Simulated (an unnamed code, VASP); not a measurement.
**Two plane-wave programs on CsBr2**

```
Cs Br
1.0
     2.77887    1.60438    5.64960
    -2.77887    1.60438    5.64960
     0.00000   -3.20876    5.64960
Cs Br
1 2
Cartesian
  0.0000 0.0000 0.0000
  0.0000 0.0000 13.4403
  0.0000 0.0000 3.5085
```

Alike in both runs: functional PBE; k mesh 12 × 12 × 12; occupations gaussian, width 0.1 eV; no spin polarisation.

The unnamed code relaxed the structure, and its values are those at the end. VASP's run is a single point on that final structure, the one shown.

```csv
,VASP,unnamed code
version,VASP 6.6.1,unnamed code
potentials or method,"VASP PAW PBE potentials, release 64 (Cs_sv, Br)","scalar-relativistic, plane waves, PAW"
plane-wave cutoff (eV),520,420
valence electrons in the cell,23,23
```

|  | VASP | unnamed code | unnamed code less VASP |
| --- | --- | --- | --- |
| gap on the k mesh at the Fermi level (eV) | none | none | - |
| pressure (GPa) | 0.1 | 0.0 | -0.02 |
| rms of the force components (eV/Å) | 0.005 | 0.002 | -0.0024 |

A gap of «none» marks a metal or a gap that the smearing closes. With one functional, cell and mesh, what is left measures potentials, basis and numerics.

Neither program's run includes spin-orbit coupling.

How long it took:

- unnamed code: 56 s of wall time on 1 thread of an Arm Neoverse V2, started by `dft run input.yaml --threads 1 --pin off --max-ram 2560MiB --backend cpu --events-out ev --progress --plain --runs-dir out`.

Each run was timed once on a host shared with other jobs, which can slow it. The unnamed code's time covers its whole relaxation, of 2 steps. The unnamed code was a development build.
